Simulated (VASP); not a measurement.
Be3Te2Se:

```
CELL_PARAMETERS angstrom
3.54877 0.00000 0.00000
-1.77439 3.07333 0.00000
0.00000 0.00000 9.05447
ATOMIC_POSITIONS crystal
Be 0.33333 0.66667 0.70563
Be 0.00000 0.00000 0.00000
Be 0.66667 0.33333 0.29437
Te 0.33333 0.66667 0.14812
Te 0.66667 0.33333 0.85188
Se 0.00000 0.00000 0.50000
```

The cell was generated, and may not be a known phase.

| Item | Value |
| --- | --- |
| Program | VASP 6.6.1 |
| Task | relaxation of cell and atoms |
| Functional | PBE |
| Potentials or basis | VASP PAW PBE potentials, release 64 (Be, Te, Se) |
| Cutoff | 600 eV |
| k mesh | 4 × 4 × 2 |
| Occupations | gaussian, width 0.15 eV |
| Spin | no spin polarisation |

At the start: pressure 13.6 GPa; volume 16.46 Å³/atom.

Task: How do energy, volume and symmetry change on relaxing?

Result: Over 12 steps the energy falls by 308.9 meV/atom and the volume is 18.05 Å³/atom (+9.6 %); space group P-3m1 (No. 164, to 0.1 Å) before and after.

Step by step:
| step | energy change (eV) | largest force (eV/Å) | pressure (GPa) | volume (Å³) |
| --- | --- | --- | --- | --- |
| 1 | 0.0000 | 1.9811 | 13.61 | 98.75 |
| 2 | -0.9762 | 1.0119 | -3.88 | 120.06 |
| 3 | -0.9895 | 1.1003 | -2.45 | 117.23 |
| 4 | -1.2308 | 1.1714 | -1.97 | 114.73 |
| 5 | -1.6828 | 0.7712 | 1.06 | 107.32 |
| 6 | -1.6872 | 0.5625 | 2.22 | 105.52 |
| 7 | -1.7727 | 0.4918 | -0.48 | 108.89 |
| 8 | -1.7744 | 0.4828 | -0.19 | 108.48 |
| 9 | -1.8428 | 0.2400 | 0.02 | 108.00 |
| 10 | -1.8504 | 0.1419 | 0.15 | 107.79 |
| 11 | -1.8506 | 0.1219 | 0.17 | 107.75 |
| 12 | -1.8532 | 0.0217 | -0.19 | 108.28 |

Final structure:
```cif
data_structure
_symmetry_space_group_name_H-M 'P 1'
_symmetry_Int_Tables_number 1
_cell_length_a 3.7141
_cell_length_b 3.7141
_cell_length_c 9.0637
_cell_angle_alpha 90.000
_cell_angle_beta 90.000
_cell_angle_gamma 120.000
_cell_volume 108.28
loop_
_atom_site_label
_atom_site_type_symbol
_atom_site_fract_x
_atom_site_fract_y
_atom_site_fract_z
_atom_site_occupancy
Be1 Be 0.33333 0.66667 0.65054 1
Be2 Be 0.00000 0.00000 0.00000 1
Be3 Be 0.66667 0.33333 0.34946 1
Te1 Te 0.33333 0.66667 0.17319 1
Te2 Te 0.66667 0.33333 0.82681 1
Se1 Se 0.00000 0.00000 0.50000 1
```

Caveat: the k points lie up to 0.49 Å⁻¹ apart in the final cell, too coarse for converged energies and pressures of a metal.

Time and hardware: the PBE cell relaxation behind this (6 atoms in its input) needed 4.4 min (wall time) on one MPI rank of Intel Xeon (Emerald Rapids). The command was `mpirun -np 1 vasp_std > vasp.out`. The host was shared with other jobs, which can slow a run.
